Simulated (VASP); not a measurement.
Wanted: the native input for a VASP 6.6.1 run.

| Quantity | Value |
| --- | --- |
| Task | single point |
| Functional | PBE |
| Potentials or basis | VASP PAW PBE potentials, release 64 (B, Ru_pv) |
| Cutoff | 500 eV |
| k mesh | 6 × 6 × 6 |
| Occupations | gaussian, width 0.1 eV |
| Spin | collinear spin, ferromagnetic start |
| Starting moments | [0.0, 1.0, 1.0, 1.0, 1.0] μB |
| Dipole correction | no |
| Further INCAR settings | ALGO = Normal; EDIFF = 1e-06; NBANDS = 42 |

The structure of BRu4 lies in POSCAR:

```
BRu4
1.0
   -3.3442553105      3.3442553105      1.3643068263
    3.3442553105     -3.3442553105      1.3643068263
    3.3442553105      3.3442553105     -1.3643068263
B Ru
1 4
Direct
    0.0000000000      0.0000000000      0.0000000000
    0.4207808668      0.2348900792      0.6556709461
    0.7651099208      0.4207808668      0.1858907876
    0.2348900792      0.5792191332      0.8141092124
    0.5792191332      0.7651099208      0.3443290539
```

The input as run:

INCAR

```
SYSTEM = BRu4
ALGO = Normal
EDIFF = 1E-6
ENCUT = 500
GGA = PE
GGA_COMPAT = .FALSE.
ISIF = 2
ISMEAR = 0
ISPIN = 2
LASPH = .TRUE.
LCHARG = .FALSE.
LMAXMIX = 4
LORBIT = 11
LREAL = .FALSE.
LWAVE = .FALSE.
MAGMOM = 0 1 1 1 1
NBANDS = 42
NELM = 200
PREC = Accurate
SIGMA = 0.1
```

KPOINTS

```
k-points
0
G
  6 6 6
  0 0 0
```

Potentials or basis: VASP PAW PBE potentials, release 64 (B, Ru_pv).

Command:

```bash
$ cat potpaw_PBE.64/B/POTCAR potpaw_PBE.64/Ru_pv/POTCAR > POTCAR
$ mpirun -np 1 vasp_std > vasp.out
```

Results of the run:

```json
{
 "Pressure": "0.6 GPa",
 "Largest force": "0.272 eV/Å",
 "Net moment": "0.00 μB per cell",
 "Valence electrons inside the program's atomic spheres": "B 1.73; Ru 12.69"
}
```

Caveat: the k points lie up to 0.41 Å⁻¹ apart.

Run time: 3 min on 1 thread of Oxide Virtual Turin-like Processor, on a shared host, peak memory 0.28 GiB.
